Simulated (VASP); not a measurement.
# CuSi16 (a cell with a defect) in VASP: a series of runs

The runs below take CuSi16 (a cell with a defect) through single point, with PBEsol.

All numbers are computed with VASP 6.6.1; they aren't measurements. Logs are shortened: lines on timing, memory, paths and dates and some standing lists are left out, and cuts for length are marked.

## Step 1: The cell of the first run

The cell holds a defect, 17 atoms: a = 7.679 Å, b = 7.679 Å, c = 7.679 Å, α = 60.00°, β = 60.00°, γ = 60.00°.

## Step 2: Single point, PBEsol, collinear spin, zero start

Contents of INCAR:

```
SYSTEM = CuSi16
PREC = Accurate ; ENCUT = 520
EDIFF = 1E-6 ; ISMEAR = -1
SIGMA = 0.02 ; LREAL = Auto
LASPH = .TRUE. ; NELM = 150
ALGO = Normal ; ISIF = 2
LWAVE = .FALSE. ; LCHARG = .FALSE.
ISPIN = 2 ; MAGMOM = 0 0 0 0 0 0 0 0 0 0 0 0 0 0 0 0 0
LORBIT = 11 ; LMAXMIX = 4
GGA = PS ; NBANDS = 56
```

Contents of KPOINTS:

```
Automatic mesh
0
G
  2 2 2
  0 0 0
```

Contents of POSCAR:

```
CuSi16
1.0
    0.0000000000      5.4300000000      5.4300000000
    5.4300000000      0.0000000000      5.4300000000
    5.4300000000      5.4300000000      0.0000000000
Si Cu
16 1
Direct
   -0.0103558011      0.0268219153     -0.0100184162
    0.1274493554      0.1270745856      0.1268983425
    0.0030561694     -0.0055872928      0.5005896869
    0.1274381215      0.1300806630      0.6142123389
    0.0033510129      0.5006403315      0.0037246777
    0.1104111418      0.6516632597      0.1131109576
    0.0044771639      0.5043320442      0.4811872928
    0.1282821363      0.6205482505      0.6222968692
    0.5012091160     -0.0048479742      0.0014214549
    0.6135264273      0.1309575506      0.1270024862
    0.5011837937     -0.0024384899      0.5007278085
    0.6296895948      0.1145302947      0.6281750460
    0.4789621547      0.5054827808      0.0050625230
    0.6214831492      0.6213067219      0.1281067219
    0.5028283610      0.4883011050      0.5026600368
    0.6217016575      0.6239642726      0.6224955801
    0.8474280847      0.4436623389      0.8490833333
```

Potentials or basis: VASP PAW PBE potentials, release 64 (Si, Cu).

Command:

```bash
cat potpaw_PBE.64/Si/POTCAR potpaw_PBE.64/Cu/POTCAR > POTCAR
mpirun -np 1 vasp_std > vasp.out
```

OUTCAR:

```text
SYSTEM = CuSi16
   PREC = Accurate
   ENCUT = 520
   EDIFF = 1E-6
   ISMEAR = -1
   LREAL = Auto
   LASPH = .TRUE.
   NELM = 150
   ISIF = 2
   ISPIN = 2
   LORBIT = 11
   GGA = PS

 ion  position               nearest neighbor table
   1  0.990  0.027  0.990-   6 2.35   2 2.36   4 2.36  10 2.36  17 2.61
   2  0.127  0.127  0.127-   5 2.34   3 2.34   9 2.34   1 2.36
   3  0.003  0.994  0.501-  12 2.34   2 2.34   8 2.34   4 2.34
   4  0.127  0.130  0.614-   3 2.34  11 2.34   7 2.35   1 2.36
   5  0.003  0.501  0.004-   6 2.31   2 2.34  17 2.35   8 2.39  14 2.40
   6  0.110  0.652  0.113-   5 2.31   7 2.31  13 2.32   1 2.35
   7  0.004  0.504  0.481-   6 2.31  17 2.34   4 2.35   8 2.39  16 2.40
   8  0.128  0.621  0.622-   3 2.34  15 2.35   7 2.39   5 2.39  17 2.52
   9  0.501  0.995  0.001-  12 2.34  14 2.34   2 2.34  10 2.34
  10  0.614  0.131  0.127-  11 2.34   9 2.34  13 2.35   1 2.36
  11  0.501  0.998  0.501-  12 2.34  16 2.34   4 2.34  10 2.34
  12  0.630  0.115  0.628-  11 2.34   9 2.34   3 2.34  15 2.34
  13  0.479  0.505  0.005-   6 2.32  17 2.35  10 2.35  14 2.39  16 2.40
  14  0.621  0.621  0.128-   9 2.34  15 2.35  13 2.39   5 2.40  17 2.51
  15  0.503  0.488  0.503-  12 2.34  16 2.35   8 2.35  14 2.35
  16  0.622  0.624  0.622-  11 2.34  15 2.35  13 2.40   7 2.40  17 2.48
  17  0.847  0.444  0.849-   7 2.34   5 2.35  13 2.35  16 2.48  14 2.51   8 2.52   1 2.61

  LATTYP: Found a face centered cubic cell.
 ALAT       =    10.8600000000

  Lattice vectors:

 A1 = (   0.0000000000,   5.4300000000,   5.4300000000)
 A2 = (   5.4300000000,   0.0000000000,   5.4300000000)
 A3 = (   5.4300000000,   5.4300000000,   0.0000000000)

Analysis of symmetry for initial positions (statically):
=====================================================================
 Subroutine PRICEL returns:
 Original cell was already a primitive cell.

 Routine SETGRP: Setting up the symmetry group for a
 face centered cubic supercell.

 Subroutine GETGRP returns: Found  1 space group operations
 (whereof  1 operations were pure point group operations)
 out of a pool of 48 trial point group operations.

The static configuration has the point symmetry C_1 .

Analysis of symmetry for dynamics (positions and initial velocities):
=====================================================================
 Subroutine PRICEL returns:
 Original cell was already a primitive cell.

 Routine SETGRP: Setting up the symmetry group for a
 face centered cubic supercell.

 Subroutine GETGRP returns: Found  1 space group operations
 (whereof  1 operations were pure point group operations)
[... 173 lines left out ...]
  ext. energy  EPLUGINS =         0.00000000
  ---------------------------------------------------
  free energy    TOTEN  =       -93.44858873 eV

  energy without entropy =      -93.43153401  energy(sigma->0) =      -93.44006137

 E-fermi :   6.7599     XC(G=0):  -9.8134

 val. band max:        6.7402082639   @ k =   0.0000   0.5000   0.0000
 cond. band min:       6.7704450913   @ k =   0.5000   0.0000   0.0000
 fundamental gap:      0.0302368275
 Fermi energy:         6.7599035332

 spin component 1

 k-point     1 :       0.0000    0.0000    0.0000
  band No.  band energies     occupation
      1      -6.0105      1.00000
      2      -3.6364      1.00000
      3      -3.6122      1.00000
      4      -3.6120      1.00000
      5      -3.5111      1.00000
      6      -2.0954      1.00000
[... 405 lines left out ...]
     48      10.3266      0.00000
     49      10.3342      0.00000
 Fermi energy:         6.7599035332

 spin component 2

 k-point     1 :       0.0000    0.0000    0.0000
  band No.  band energies     occupation
      1      -6.0105      1.00000
      2      -3.6364      1.00000
      3      -3.6122      1.00000
      4      -3.6120      1.00000
      5      -3.5111      1.00000
      6      -2.0954      1.00000
[... 405 lines left out ...]
     48      10.3267      0.00000
     49      10.3342      0.00000
 [bands above 49 left out]

------------------------ aborting loop because EDIFF is reached ----------------------------------------

  FORCE on cell =-STRESS in cart. coord.  units (eV):
  Direction    XX          YY          ZZ          XY          YZ          ZX
  --------------------------------------------------------------------------------------
  -------------------------------------------------------------------------------------
  Total        4.5029501      4.5160129      4.5274835      0.6838084      0.5783410     -0.5177895
  in kB       22.5308838     22.5962447     22.6536390      3.4214920      2.8937771     -2.5908028
  external PRESSURE =      22.5935892 kB  Pullay stress =       0.0000000 kB

 VOLUME and BASIS-vectors are now :
 -----------------------------------------------------------------------------
  energy-cutoff  :      520.00
  volume of cell :      320.21
      direct lattice vectors                 reciprocal lattice vectors
     0.000000000  5.430000000  5.430000000    -0.092081031  0.092081031  0.092081031
     5.430000000  0.000000000  5.430000000     0.092081031 -0.092081031  0.092081031
     5.430000000  5.430000000  0.000000000     0.092081031  0.092081031 -0.092081031

 POSITION                                       TOTAL-FORCE (eV/Angst)
 -----------------------------------------------------------------------------------
      5.52124     10.74937      5.51941         0.006340     -0.013849      0.003825
      1.37907      1.38111      1.38206         0.003290      0.016351      0.004898
      8.11786      2.73480      5.41626        -0.003600     -0.001769     -0.026566
      4.04151      4.02716      1.39833        -0.014724     -0.011122      0.001251
      2.73870      0.03842      2.73667         0.022313      0.026660      0.021617
      4.15272      1.21372      4.13806         0.019779      0.004063      0.030251
[... 9 lines left out ...]
      6.76828      6.75599      6.76397        -0.016233     -0.013904     -0.012791
      7.01961      9.21206      7.01062         0.068023     -0.034412      0.067054
 -----------------------------------------------------------------------------------
    total drift:                                0.001207      0.003596      0.003484

  FREE ENERGIE OF THE ION-ELECTRON SYSTEM (eV)
  ---------------------------------------------------
  free  energy   TOTEN  =       -93.4485887305 eV

  energy  without entropy=      -93.4315340083  energy(sigma->0) =      -93.44006137

 total charge

# of ion       s       p       d       tot
------------------------------------------
    1        0.738   0.955   0.000   1.692
    2        0.743   0.947   0.000   1.690
    3        0.741   0.955   0.000   1.696
    4        0.742   0.946   0.000   1.688
    5        0.734   0.962   0.000   1.697
    6        0.766   0.940   0.000   1.706
[... 9 lines left out ...]
   16        0.733   0.947   0.000   1.681
   17        0.483   0.440   9.217  10.140
--------------------------------------------------
tot         12.330  15.662   9.217  37.210

 magnetization (x)

# of ion       s       p       d       tot
------------------------------------------
    1        0.000   0.000   0.000   0.000
    2        0.000   0.000   0.000   0.000
    3        0.000   0.000   0.000   0.000
    4        0.000   0.000   0.000   0.000
    5        0.000   0.000   0.000   0.000
    6        0.000   0.000   0.000   0.000
[... 9 lines left out ...]
   16        0.000  -0.000   0.000   0.000
   17        0.000   0.000  -0.000   0.000
--------------------------------------------------
tot          0.000   0.000  -0.000   0.000
```

Wall time 7 min (1 thread of AMD EPYC 9R45 (Zen 5), shared host); peak memory 0.69 GiB.

Results:

* Free energy: -93.4486 eV
* Pressure: 2.3 GPa
* Largest force: 0.102 eV/Å
* Net moment: 0.00 μB per cell
* Valence electrons inside the program's atomic spheres: Si 1.69, 1.70, 1.71, 1.68 (each value once); Cu 10.14

Forces in eV/Å, atoms in the order of the input:
```
Si   0.006 -0.014  0.004
Si   0.003  0.016  0.005
Si  -0.004 -0.002 -0.027
Si  -0.015 -0.011  0.001
Si   0.022  0.027  0.022
Si   0.020  0.004  0.030
Si  -0.022 -0.008  0.003
Si  -0.003  0.010  0.002
Si  -0.022  0.002 -0.005
Si   0.002 -0.011 -0.015
Si  -0.011  0.007 -0.010
Si  -0.010  0.004 -0.015
Si   0.000 -0.005 -0.024
Si   0.006  0.011 -0.002
Si  -0.025  0.018 -0.023
Si  -0.016 -0.014 -0.013
Cu   0.068 -0.034  0.067
```

Caveat: the k points lie up to 0.50 Å⁻¹ apart; no moment was typed at the start, so none could form; the PAW data sets were made with another functional, which shifts forces and pressure a little.

(Continued in part 2 of 2.)
